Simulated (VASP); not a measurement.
# TlCl (Pm-3m) in VASP: further runs

TlCl is run at these levels: PBEsol; tasks: elastic constants.

Everything below comes from runs of VASP 6.6.1. Logs are shortened: lines on timing, memory, paths and dates and some standing lists are left out, and cuts for length are marked.

### 1 The cell of the first run

Symmetry: Pm-3m, No. 221, cubic system. Conventional cell: a = 3.460 Å, b = 3.460 Å, c = 3.460 Å, α = 90.00°, β = 90.00°, γ = 90.00°. Within 3.9 Å of Tl (site symmetry m-3m) lie 8 Cl at 3.00 Å and 6 Tl at 3.46 Å. Cl (site symmetry m-3m) has 8 Tl at 3.00 Å and 6 Cl at 3.46 Å within 3.9 Å.

### 2 Elastic constants, PBEsol

The input, INCAR:

```
ALGO = Normal
EDIFF = 1E-8
ENCUT = 500
GGA = PS
GGA_COMPAT = False
IBRION = 6
ISIF = 3
ISMEAR = 0
LASPH = True
LCHARG = True
LREAL = False
LWAVE = False
NBANDS = 17
NELM = 120
NFREE = 2
NSW = 1
POTIM = 0.015
PREC = Accurate
SIGMA = 0.01
```

The input, KPOINTS:

```
k-points
0
Gamma
  6 6 6
```

The input, POSCAR:

```
TlCl
1.0
    3.4600733413      0.0000000000      0.0000000000
    0.0000000000      3.4600733413      0.0000000000
    0.0000000000      0.0000000000      3.4600733413
Tl Cl
1 1
Direct
    0.0000000000      0.0000000000      0.0000000000
    0.5000000000      0.5000000000      0.5000000000
```

Potentials or basis: VASP PAW PBE potentials, release 64 (Tl_d, Cl).

On the command line:

```console
$ cat potpaw_PBE.64/Tl_d/POTCAR potpaw_PBE.64/Cl/POTCAR > POTCAR
$ mpirun -np 1 vasp_std > vasp.out
```

OUTCAR:

```text
EDIFF = 1E-8
   ENCUT = 500
   GGA = PS
   IBRION = 6
   ISIF = 3
   ISMEAR = 0
   LASPH = True
   LREAL = False
   NELM = 120
   NFREE = 2
   NSW = 1
   POTIM = 0.015
   PREC = Accurate

 ion  position               nearest neighbor table
   1  0.000  0.000  0.000-   2 3.00   2 3.00   2 3.00   2 3.00   2 3.00   2 3.00   2 3.00   2 3.00

   2  0.500  0.500  0.500-   1 3.00   1 3.00   1 3.00   1 3.00   1 3.00   1 3.00   1 3.00   1 3.00

  LATTYP: Found a simple cubic cell.
 ALAT       =     3.4600733413

  Lattice vectors:

 A1 = (   3.4600733413,   0.0000000000,   0.0000000000)
 A2 = (   0.0000000000,   3.4600733413,   0.0000000000)
 A3 = (   0.0000000000,   0.0000000000,   3.4600733413)

Analysis of symmetry for initial positions (statically):
=====================================================================
 Subroutine PRICEL returns:
 Original cell was already a primitive cell.

 Routine SETGRP: Setting up the symmetry group for a
 simple cubic supercell.

 Subroutine GETGRP returns: Found 48 space group operations
 (whereof 48 operations were pure point group operations)
 out of a pool of 48 trial point group operations.

The static configuration has the point symmetry O_h .

Analysis of symmetry for dynamics (positions and initial velocities):
=====================================================================
 Subroutine PRICEL returns:
 Original cell was already a primitive cell.

 Routine SETGRP: Setting up the symmetry group for a
 simple cubic supercell.

 Subroutine GETGRP returns: Found 48 space group operations
 (whereof 48 operations were pure point group operations)
 out of a pool of 48 trial point group operations.

The dynamic configuration has the point symmetry O_h .

[... 342 lines left out ...]
 k-point     1 :       0.0000    0.0000    0.0000
  band No.  band energies     occupation
      1      -9.4578      2.00000
      2      -4.2520      2.00000
      3      -4.2519      2.00000
      4      -3.6696      2.00000
      5      -3.6696      2.00000
      6      -3.6696      2.00000
[... 457 lines left out ...]
      4      -3.7803      2.00000
      5      -3.7380      2.00000
      6      -3.7095      2.00000
[... 9 lines left out ...]
     16      19.4515      0.00000
     17      19.9887      0.00000

 [... further k-points ...]

------------------------ aborting loop because EDIFF is reached ----------------------------------------

  FORCE on cell =-STRESS in cart. coord.  units (eV):
  Direction    XX          YY          ZZ          XY          YZ          ZX
  --------------------------------------------------------------------------------------
  -------------------------------------------------------------------------------------
  Total        3.8510662      3.8520527      3.8520527     -0.0000000      0.0000000      0.0000000
  in kB      148.9483345    148.9864897    148.9864897     -0.0000000      0.0000000      0.0000000
  external PRESSURE =     148.9737713 kB  Pullay stress =       0.0000000 kB
[... 17 lines left out ...]
  FREE ENERGIE OF THE ION-ELECTRON SYSTEM (eV)
  ---------------------------------------------------
  free  energy   TOTEN  =        -6.0298490707 eV

  energy  without entropy=       -6.0298490707  energy(sigma->0) =       -6.02984907

 INTERNAL STRAIN TENSORS FROM STRAINED CELLS
 ============================================

 INTERNAL STRAIN TENSOR FOR ION    1 for displacements in x,y,z  (eV/Angst):
          X           Y           Z          XY          YZ          ZX
  --------------------------------------------------------------------------------
  x     0.00000     0.00000     0.00000     0.00000     0.00000     0.00000
  y     0.00000     0.00000     0.00000     0.00000     0.00000     0.00000
  z     0.00000     0.00000     0.00000     0.00000     0.00000     0.00000

 INTERNAL STRAIN TENSORS FROM DISPLACED ATOMS
 ============================================

 INTERNAL STRAIN TENSOR FOR ION    1 for displacements in x,y,z  (eV/Angst):
          X           Y           Z          XY          YZ          ZX
  --------------------------------------------------------------------------------
  x     0.00000     0.00000     0.00000     0.00000     0.00000     0.00000
  y     0.00000     0.00000     0.00000     0.00000     0.00000     0.00000
  z     0.00000     0.00000     0.00000     0.00000     0.00000     0.00000

 INTERNAL STRAIN TENSOR FOR ION    2 for displacements in x,y,z  (eV/Angst):
          X           Y           Z          XY          YZ          ZX
  --------------------------------------------------------------------------------
  x     0.00000     0.00000     0.00000     0.00000     0.00000     0.00000
  y     0.00000     0.00000     0.00000     0.00000     0.00000     0.00000
  z     0.00000     0.00000     0.00000     0.00000     0.00000     0.00000

 Eigenvectors and eigenvalues of the dynamical matrix
 ----------------------------------------------------

   1 f  =    4.295857 THz    26.991667 2PiTHz  143.294372 cm-1    17.766230 meV
             X         Y         Z           dx          dy          dz
      0.000000  0.000000  0.000000     0.385202   -0.000000    0.000000
      1.730037  1.730037  1.730037    -0.922832    0.000000    0.000000
[... 21 lines left out ...]
   6 f/i=    0.003368 THz     0.021165 2PiTHz    0.112360 cm-1     0.013931 meV
             X         Y         Z           dx          dy          dz
      0.000000  0.000000  0.000000    -0.838306   -0.385826    0.000000
      1.730037  1.730037  1.730037    -0.349920   -0.161049    0.000000

--------------------------------------------------------------------------------------------------------

 ELASTIC MODULI CONTR FROM IONIC RELAXATION (kBar)
 Direction    XX          YY          ZZ          XY          YZ          ZX
 --------------------------------------------------------------------------------
 XX           0.0000      0.0000      0.0000      0.0000      0.0000      0.0000
 YY           0.0000      0.0000      0.0000      0.0000      0.0000      0.0000
 ZZ           0.0000      0.0000      0.0000      0.0000      0.0000      0.0000
 XY           0.0000      0.0000      0.0000      0.0000      0.0000      0.0000
 YZ           0.0000      0.0000      0.0000      0.0000      0.0000      0.0000
 ZX           0.0000      0.0000      0.0000      0.0000      0.0000      0.0000
 --------------------------------------------------------------------------------

 TOTAL ELASTIC MODULI (kBar)
 Direction    XX          YY          ZZ          XY          YZ          ZX
 --------------------------------------------------------------------------------
 XX         984.7520    729.5948    729.5948      0.0000      0.0000     -0.0000
 YY         729.5948    984.7520    729.5948     -0.0000     -0.0000     -0.0000
 ZZ         729.5948    729.5948    984.7520      0.0000     -0.0000      0.0000
 XY           0.0000     -0.0000      0.0000    469.1144      0.0000      0.0000
 YZ           0.0000     -0.0000     -0.0000      0.0000    469.1144      0.0000
 ZX          -0.0000     -0.0000      0.0000      0.0000      0.0000    469.1144
 --------------------------------------------------------------------------------
```

OSZICAR:

```text
N       E                     dE             d eps       ncg     rms          rms(c)
DAV:   1     0.968099365868E+02    0.96810E+02   -0.10315E+04   720   0.105E+03
DAV:   2    -0.331713619003E+01   -0.10013E+03   -0.96446E+02   866   0.237E+02
DAV:   3    -0.619738550227E+01   -0.28802E+01   -0.28761E+01   812   0.365E+01
[... 200 lines left out ...]
DAV:   5    -0.602984933860E+01   -0.30690E-05   -0.41177E-05  1443   0.346E-02    0.127E-02
DAV:   6    -0.602984949251E+01   -0.15392E-06   -0.45734E-06  1562   0.126E-02    0.704E-03
DAV:   7    -0.602984907448E+01    0.41804E-06   -0.99980E-07  1523   0.622E-03    0.882E-04
DAV:   8    -0.602984907185E+01    0.26228E-08   -0.21537E-07  1590   0.250E-03    0.318E-04
DAV:   9    -0.602984907066E+01    0.11928E-08   -0.51840E-09   855   0.422E-04
  17 F= -.60298491E+01 E0= -.60298491E+01  d E =-.504012E-12
```

stdout:

```text
POSCAR found type information on POSCAR TlCl
 POSCAR found :  2 types and       2 ions
 scaLAPACK will be used
 -----------------------------------------------------------------------------
|                                                                             |
|                                                                             |
|     You enforced a specific xc type in the INCAR file but a different       |
|     I HOPE YOU KNOW WHAT YOU ARE DOING!                                     |
|                                                                             |
[... 33 lines left out ...]
 Finite differences progress:
 bond charge predicted
 Finite differences progress:
 bond charge predicted
 Finite differences progress:
 bond charge predicted
 Finite differences progress:
 bond charge predicted
 Finite differences progress:
 bond charge predicted
 Finite differences progress:
```

Run time: 2.9 min. Hardware: 1 thread of Intel Xeon 6975P-C (Granite Rapids), shared host; peak memory 0.25 GiB.

Results:

* Elastic constants C11, C12, C44: 113, 88, 47 GPa
* Voigt bulk modulus: 96 GPa
* Highest phonon frequency at Γ, LO-TO splitting left out: 143 cm⁻¹

Phonon frequencies in cm⁻¹ (negative: imaginary):
| q point | frequencies |
| --- | --- |
| (0.000, 0.000, 0.000) | 0 0 0 143 143 143 |

Elastic tensor in Voigt notation (GPa, in the Cartesian axes of the cell as first typed):
```
113  88  88   0   0   0
 88 113  88   0   0   0
 88  88 113   0   0   0
  0   0   0  47   0   0
  0   0   0   0  47   0
  0   0   0   0   0  47
```

Clamped-ion elastic tensor (GPa):
```
113  88  88   0   0   0
 88 113  88   0   0   0
 88  88 113   0   0   0
  0   0   0  47   0   0
  0   0   0   0  47   0
  0   0   0   0   0  47
```

Pressure term: the cell is under a pressure of 14.9 GPa, the mean of the first three numbers on the first "in kB" line of OUTCAR. That line isn't among those quoted here. With IBRION = 6, VASP's tables follow a convention in which the nine constants of the upper-left block (C11, C12, …, C33) lack the cell's pressure, while stability, moduli and sound speeds follow from the slopes of stress against strain, which include it. So 14.9 GPa was added to those nine, and the others, such as C44, are unchanged. That makes C11 113 GPa in place of 98, and the Voigt bulk modulus 96 GPa in place of 81. The table in the OUTCAR excerpt is as VASP printed it.

Caveat: the cell is under stress, which shifts elastic constants; the PAW data sets were made with another functional, which shifts forces and pressure a little; spin-orbit coupling is left out, which moves the levels of the heavy elements.

### 3 Elastic constants, PBEsol

This run uses another cell than the first one, of 21.95 Å³/atom.

The input, INCAR:

```
SYSTEM = TlCl
  PREC = Accurate
  ENCUT = 500
  EDIFF = 1E-8
  ISMEAR = 0
  SIGMA = 0.01
  LREAL = .FALSE.
  LASPH = .TRUE.
  NELM = 120
  ALGO = Normal
  ISIF = 3
  LWAVE = .FALSE.
  LCHARG = .FALSE.
  GGA = PS
  NBANDS = 17
  IBRION = 6
  NFREE = 2
  POTIM = 0.015
  NSW = 1
  GGA_COMPAT = .FALSE.
```

The input, KPOINTS:

```
regular mesh
0
G
  6 6 6
  0 0 0
```

The input, POSCAR:

```
TlCl
1.0
    3.5278238638      0.0000000000      0.0000000000
    0.0000000000      3.5278238638      0.0000000000
    0.0000000000      0.0000000000      3.5278238638
Tl Cl
1 1
Direct
    0.0000000000      0.0000000000      0.0000000000
    0.5000000000      0.5000000000      0.5000000000
```

Potentials or basis: VASP PAW PBE potentials, release 64 (Tl_d, Cl).

On the command line:

```console
$ cat potpaw_PBE.64/Tl_d/POTCAR potpaw_PBE.64/Cl/POTCAR > POTCAR
$ mpirun -np 1 vasp_std > vasp.out
```

Run time: 2.9 min. Hardware: 1 thread of Intel Xeon 6975P-C (Granite Rapids), shared host; peak memory 0.24 GiB.

It converged, with:

```
Elastic constants C11, C12, C44                         : 93, 67, 36 GPa
Voigt bulk modulus                                      : 76 GPa
Highest phonon frequency at Γ, LO-TO splitting left out : 124 cm⁻¹
```

Phonon frequencies in cm⁻¹ (negative: imaginary):
| q point | frequencies |
| --- | --- |
| (0.000, 0.000, 0.000) | 0 0 0 124 124 124 |

Elastic tensor in Voigt notation (GPa, in the Cartesian axes of the cell as first typed):
```
93 67 67  0  0  0
67 93 67  0  0  0
67 67 93  0  0  0
 0  0  0 36  0  0
 0  0  0  0 36  0
 0  0  0  0  0 36
```

Clamped-ion elastic tensor (GPa):
```
93 67 67  0  0  0
67 93 67  0  0  0
67 67 93  0  0  0
 0  0  0 36  0  0
 0  0  0  0 36  0
 0  0  0  0  0 36
```

Pressure term: here the cell is under a pressure of 9.9 GPa, so 9.9 GPa was added to the nine constants of the upper-left block (C11, C12, …, C33). That makes C11 93 GPa in place of 83, and the Voigt bulk modulus 76 GPa in place of 66.

Caveat: the cell is under stress, which shifts elastic constants; the PAW data sets were made with another functional, which shifts forces and pressure a little; spin-orbit coupling is left out, which moves the levels of the heavy elements.

### 4 Elastic constants, PBEsol

This run uses another cell than the first one, of 22.92 Å³/atom.

The input, INCAR:

```
PREC     = Accurate       # precision mode
ENCUT    = 500            # plane-wave cutoff, eV
EDIFF    = 1E-8           # SCF threshold, eV
ISMEAR   = 0              # smearing method
SIGMA    = 0.01           # smearing width, eV
LREAL    = False          # projectors in reciprocal space
LASPH    = True           # aspherical terms in the spheres
NELM     = 120            # most SCF steps
ALGO     = Normal         # electronic algorithm
ISIF     = 3              # what is computed and relaxed
LWAVE    = False          # write WAVECAR
LCHARG   = False          # write CHGCAR
GGA      = PS             # functional
IBRION   = 6              # ionic algorithm
NFREE    = 2            
POTIM    = 0.015          # step
NSW      = 1              # ionic steps
GGA_COMPAT= False
```

The input, KPOINTS:

```
Automatic mesh
0
Gamma
  6 6 6
```

The input, POSCAR:

```
TlCl
1.0
    3.5791043866      0.0000000000      0.0000000000
    0.0000000000      3.5791043866      0.0000000000
    0.0000000000      0.0000000000      3.5791043866
Tl Cl
1 1
Direct
    0.0000000000      0.0000000000      0.0000000000
    0.5000000000      0.5000000000      0.5000000000
```

On the command line:

```console
$ cat potpaw_PBE.64/Tl_d/POTCAR potpaw_PBE.64/Cl/POTCAR > POTCAR
$ mpirun -np 1 vasp_std > vasp.out
```

Wall time 2.4 min (1 thread of Intel Xeon 6975P-C (Granite Rapids), shared host); peak memory 0.23 GiB.

Results (log left out):

```
Elastic constants C11, C12, C44                         : 80, 54, 29 GPa
Voigt bulk modulus                                      : 63 GPa
Highest phonon frequency at Γ, LO-TO splitting left out : 109 cm⁻¹
```

Phonon frequencies in cm⁻¹ (negative: imaginary):
```
              q point        frequencies
(0.000, 0.000, 0.000)  0 0 0 109 109 109
```

Elastic tensor in Voigt notation (GPa, in the Cartesian axes of the cell as first typed):
```
80 54 54  0  0  0
54 80 54  0  0  0
54 54 80  0  0  0
 0  0  0 29  0  0
 0  0  0  0 29  0
 0  0  0  0  0 29
```

Clamped-ion elastic tensor (GPa):
```
80 54 54  0  0  0
54 80 54  0  0  0
54 54 80  0  0  0
 0  0  0 29  0  0
 0  0  0  0 29  0
 0  0  0  0  0 29
```

Pressure term: here the cell is under a pressure of 6.9 GPa, so 6.9 GPa was added to the nine constants of the upper-left block (C11, C12, …, C33). That makes C11 80 GPa in place of 74, and the Voigt bulk modulus 63 GPa in place of 56.

Caveat: the cell is under stress, which shifts elastic constants; the PAW data sets were made with another functional, which shifts forces and pressure a little; spin-orbit coupling is left out, which moves the levels of the heavy elements.
